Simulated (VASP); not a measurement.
Set up this calculation in VASP 6.6.1, as the native input.

```
Task                   : relaxation of cell and atoms
Functional             : LDA
Potentials or basis    : VASP PAW LDA potentials, release 64 (Na_pv)
Cutoff                 : 500 eV
k mesh                 : 22 × 22 × 22
Occupations            : gaussian, width 0.1 eV
Spin                   : no spin polarisation
Target pressure        : 200 GPa
Dipole correction      : no
Further INCAR settings : ALGO = Normal; EDIFF = 1e-07; IBRION = 2; EDIFFG = -0.002; NSW = 100; ISIF = 3
```

The structure of Na lies in POSCAR:

```
Na
1.0
   -1.2671306111      1.2671306111      1.2671306111
    1.2671306111     -1.2671306111      1.2671306111
    1.2671306111      1.2671306111     -1.2671306111
Na
1
Direct
    0.0000000000      0.0000000000      0.0000000000
```

These files were run (other wordings do the same):

INCAR

```
SYSTEM = Na
PREC = Accurate ; ENCUT = 500
EDIFF = 1E-7 ; ISMEAR = 0
SIGMA = 0.1 ; LREAL = .FALSE.
LASPH = .TRUE. ; NELM = 120
ALGO = Normal ; ISIF = 3
LWAVE = .FALSE. ; LCHARG = .FALSE.
IBRION = 2 ; NSW = 100
EDIFFG = -0.002 ; PSTRESS = 2000.0
GGA_COMPAT = .FALSE. ; NELMIN = 4
```

KPOINTS

```
regular mesh
0
G
  22 22 22
  0 0 0
```

Potentials or basis: VASP PAW LDA potentials, release 64 (Na_pv).

Launch:

```sh
$ cat potpaw_LDA.64/Na_pv/POTCAR > POTCAR
$ mpirun -np 1 vasp_std > vasp.out
```

Results of the run:

```json
{
  "Relaxed volume": "8.16 Å³/atom",
  "Relaxed cell": "a = 2.196 Å, b = 2.196 Å, c = 2.196 Å, α = 109.47°, β = 109.47°, γ = 109.47°",
  "Space group after relaxing (to 0.1 Å)": "Im-3m (No. 229)",
  "Energy change on relaxing (the run minimises the enthalpy)": "-23.8 meV/atom",
  "Ionic steps": "3",
  "Pressure after relaxing": "200.0 GPa",
  "Band gap on the k mesh": "zero (an odd number of electrons rules out a gap without spin polarisation)"
}
```

Caveat: the cell is relaxed towards a set pressure, so the run minimises the enthalpy, not the energy.

Wall time 13 s on 1 thread of Intel Xeon 8481C (shared host), peak memory 0.12 GiB.
